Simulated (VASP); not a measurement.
Input of a VASP 6.6.1 run:

File POSCAR:

```
Sb2Br
1.0
   -4.6744388829      4.6744388829      2.5418137716
    4.6744388829     -4.6744388829      2.5418137716
    4.6744388829      4.6744388829     -2.5418137716
Sb Br
4 2
Direct
    0.6054130414      0.1054130414      0.7108260827
    0.1054130414      0.3945869586      0.5000000000
    0.3945869586      0.8945869586      0.2891739173
    0.8945869586      0.6054130414      0.5000000000
    0.2500000000      0.2500000000      0.0000000000
    0.7500000000      0.7500000000      0.0000000000
```

The input INCAR.step1:

```
PREC     = Accurate       # precision mode
ENCUT    = 520            # plane-wave cutoff, eV
ISMEAR   = -1             # smearing method
SIGMA    = 0.1            # smearing width, eV
LREAL    = F              # projectors in reciprocal space
LASPH    = T              # aspherical terms in the spheres
NELM     = 60             # most SCF steps
NBANDS   = 26             # bands
GGA      = PE             # functional
ALGO     = Normal         # electronic algorithm
EDIFF    = 1E-4           # SCF threshold, eV
LWAVE    = T              # write WAVECAR
LCHARG   = F              # write CHGCAR
```

File INCAR.step2:

```
PREC     = Accurate       # precision mode
ENCUT    = 520            # plane-wave cutoff, eV
EDIFF    = 1E-6           # SCF threshold, eV
ISMEAR   = -1             # smearing method
SIGMA    = 0.1            # smearing width, eV
LREAL    = F              # projectors in reciprocal space
LASPH    = T              # aspherical terms in the spheres
NELM     = 60             # most SCF steps
ALGO     = Normal         # electronic algorithm
ISIF     = 2              # what is computed and relaxed
LWAVE    = F              # write WAVECAR
LCHARG   = F              # write CHGCAR
METAGGA  = R2SCAN         # meta-GGA
LMIXTAU  = T            
NBANDS   = 26             # bands
ISTART   = 1
```

Contents of KPOINTS:

```
regular mesh
0
Gamma
  7 7 7
```

Potentials or basis: VASP PAW PBE potentials, release 64 (Sb, Br).

Command:

```console
$ cat potpaw_PBE.64/Sb/POTCAR potpaw_PBE.64/Br/POTCAR > POTCAR
$ cp INCAR.step1 INCAR
$ mpirun -np 1 vasp_std > vasp.out
$ cp INCAR.step2 INCAR
$ mpirun -np 1 vasp_std > vasp.out
```

(1) Predict the largest force.

(2) Estimate the band gap on the k mesh.

(3) Estimate the pressure.

Results:

(1) 0.056 eV/Å.

(2) zero (bands 17 and 18 overlap by 0.58 eV).

(3) 0.1 GPa.

Caveat: the PAW data sets were made with another functional, which shifts forces and pressure a little; spin-orbit coupling is left out, which moves the levels of the heavy elements.

Timing: the r2SCAN single point behind this (6 atoms in its input) took 14 min (wall time) on one MPI rank of Intel Xeon Platinum 8559C (Emerald Rapids). The host was shared, so the time is rough.
